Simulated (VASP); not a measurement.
W: relaxation of cell and atoms with LDA

The system is W.

```
CELL_PARAMETERS angstrom
-1.56897 1.56897 1.56897
1.56897 -1.56897 1.56897
1.56897 1.56897 -1.56897
ATOMIC_POSITIONS crystal
W 0.00000 0.00000 0.00000
```

```yaml
Program: VASP 6.6.1
Task: relaxation of cell and atoms
Functional: LDA
Potentials_or_basis: VASP PAW LDA potentials, release 64 (W_sv)
Cutoff: 500 eV
k_mesh: 18 × 18 × 18
Occupations: gaussian, width 0.1 eV
Spin: no spin polarisation
Dipole_correction: no
Further_INCAR_settings: ALGO = Normal; EDIFF = 1e-07; IBRION = 2; EDIFFG = -0.002; NSW = 100; ISIF = 3
```

```yaml
Relaxed_volume: 15.51 Å³/atom
Relaxed_cell: a = 2.721 Å, b = 2.721 Å, c = 2.721 Å, α = 109.47°, β = 109.47°, γ = 109.47°
Space_group_after_relaxing_to_0.1_Å: Im-3m (No. 229)
Energy_gained_by_relaxing: 0.2 meV/atom
Ionic_steps: 6
Pressure_after_relaxing: 0.0 GPa
Band_gap_on_the_k_mesh: zero (bands 7 and 8 overlap by 6.60 eV)
```

Step by step:
```csv
step,energy change (eV),largest force (eV/Å),pressure (GPa),volume (Å³)
1,0.0000,0.0000,1.27,15.45
2,0.0029,0.0000,-4.55,15.73
3,-0.0002,0.0000,-0.03,15.51
4,-0.0002,0.0000,0.02,15.51
5,-0.0002,0.0000,0.02,15.51
6,-0.0002,0.0000,0.02,15.51
```

Final structure:
```xyz
1
Lattice="-1.5709 1.5709 1.5709 1.5709 -1.5709 1.5709 1.5709 1.5709 -1.5709" Properties=species:S:1:pos:R:3 pbc="T T T"
W     0.0000    0.0000    0.0000
```

Levels at points of the mesh, in eV from the Fermi level:
```
           k point  band 5  band 6  band 7  band 8  band 9  band 10
(0.00, 0.00, 0.00)   -9.65   -1.29   -1.29   -1.29    2.25     2.25
(0.50, 0.00, 0.00)   -6.39   -3.68    0.93    2.17    3.16     6.35
(0.50, 0.50, 0.50)   -6.02   -6.02    5.32    5.32    5.32     8.55
```

Run time: 46 s on 1 thread of Intel Xeon 8481C, on a shared host, peak memory 0.15 GiB.

Caveat: spin-orbit coupling is left out, which moves the levels of the heavy elements.
